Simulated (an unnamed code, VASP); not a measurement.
# One calculation of Sr, two programs

File POSCAR:

```
Sr
1.0
    4.2453502174      0.0000000000      0.0000000000
   -2.1226751087      3.6765811362      0.0000000000
    0.0000000000      0.0000000000      7.2615000000
Sr
2
Direct
    0.3333333333      0.6666666667      0.2500000000
    0.6666666667      0.3333333333      0.7500000000
```

Contents of INCAR.step1:

```
PREC = Accurate
ENCUT = 520
ISMEAR = 0
SIGMA = 0.15
LREAL = False
LASPH = True
NELM = 80
NBANDS = 17
GGA = PE
ALGO = Normal
EDIFF = 1E-4
LWAVE = True
LCHARG = False
```

Contents of INCAR.step2:

```
PREC = Accurate
ENCUT = 520
EDIFF = 1E-7
ISMEAR = 0
SIGMA = 0.15
LREAL = False
LASPH = True
NELM = 80
ALGO = Normal
ISIF = 2
LWAVE = False
LCHARG = True
METAGGA = R2SCAN
LMIXTAU = True
LELF = True
LVHAR = True
NBANDS = 17
ISTART = 1
```

Contents of KPOINTS:

```
Automatic mesh
0
Gamma
  12 12 8
```

Input for the unnamed code:

```yaml
crystal:
  lattice:
    - [4.2453502174, 0.0, 0.0]
    - [-2.1226751087, 3.6765811362, 0.0]
    - [0.0, 0.0, 7.2615]
  atoms:
    - { symbol: Sr, position: [0.3333333333, 0.6666666667, 0.25] }
    - { symbol: Sr, position: [0.6666666667, 0.3333333333, 0.75] }
basis:
  ecutwfc: 500
kpoints:
  mp_grid: { grid: [12, 12, 8] }
hamiltonian:
  xc: r2scan
scf:
  occupations: { method: gaussian, width: 0.15 }
output:
  forces: true
  stress: true
  eigenvalues: true
```

Change from the starting cell: strain -0.015 along x and y, +0.030 along z, atoms carried along.

Alike in both runs: task single point; functional r2SCAN; k mesh 12 × 12 × 8; occupations gaussian, width 0.15 eV; no spin polarisation.

|  | VASP | unnamed code |
| --- | --- | --- |
| version | VASP 6.6.1 | unnamed code |
| potentials or method | VASP PAW PBE potentials, release 64 (Sr_sv) | scalar-relativistic, plane waves, PAW |
| plane-wave cutoff (eV) | 520 | 500 |
| valence electrons in the cell | 20 | 20 |

```csv
,VASP,unnamed code,unnamed code less VASP
gap on the k mesh at the Fermi level (eV),none,none,-
pressure (GPa),0.1,0.1,-0.02
"traceless stress, the component that is largest in VASP (GPa)",-0.60,-0.60,0.000
```

VASP's potentials were made for PBE, not for r2SCAN. A gap of «none» marks a metal or a gap that the smearing closes. With one functional, cell and mesh, what is left measures potentials, basis and numerics.

Run times:

|  | unnamed code | VASP |
| --- | --- | --- |
| wall time | 18 s | not given |
| run on | 1 thread | 1 core |
| processor | Arm Neoverse V2 | AMD EPYC 9R45 (Zen 5) |
| launch command | `dft run input.yaml --threads 1 --pin off --max-ram 2560MiB --backend cpu --events-out ev --progress --plain --runs-dir out` | `mpirun -np 1 vasp_std > vasp.out` |

Each time is that of a single run on a shared host, so it is rough. A run may also have computed things that aren't shown. The unnamed code was a development build.
